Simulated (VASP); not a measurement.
Set up this calculation in VASP 6.6.1, as the native input.

```yaml
Task: single point
Functional: PBEsol
Potentials_or_basis: VASP PAW PBE potentials, release 64 (Ag)
Cutoff: 500 eV
k_mesh: 17 × 17 × 16
Occupations: fermi-dirac, width 0.1 eV
Spin: no spin polarisation
Dipole_correction: no
Further_INCAR_settings: ALGO = Normal; EDIFF = 1e-06; NBANDS = 12
```

The structure of Ag lies in POSCAR:

```
Ag
1.0
    2.5821195081      0.0000000000      0.0000000000
   -1.2910597540      2.2361810896      0.0000000000
    0.0000000000      0.0000000000      2.4889796891
Ag
1
Direct
    0.0000000000      0.0000000000      0.0000000000
```

This isn't the form of Ag at room conditions, which is fcc.

One way to write it, as run:

INCAR

```
PREC = Accurate ; ENCUT = 500
EDIFF = 1E-6 ; ISMEAR = -1
SIGMA = 0.1 ; LREAL = F
LASPH = T ; NELM = 120
ALGO = Normal ; ISIF = 2
LWAVE = F ; LCHARG = F
GGA = PS ; NBANDS = 12
GGA_COMPAT = F
```

KPOINTS

```
regular mesh
0
Gamma
  17 17 16
```

Potentials or basis: VASP PAW PBE potentials, release 64 (Ag).

Command:

```bash
$ cat potpaw_PBE.64/Ag/POTCAR > POTCAR
$ mpirun -np 1 vasp_std > vasp.out
```

Results of the run:

| Property | Result |
| --- | --- |
| Pressure | 43.4 GPa |
| Band gap on the k mesh | zero (an odd number of electrons rules out a gap without spin polarisation) |

Caveat: the cell stands under pressure; the PAW data sets were made with another functional, which shifts forces and pressure a little.

Run time: 26 s on 1 thread of Intel Xeon 8259CL, on a shared host, peak memory 0.16 GiB.
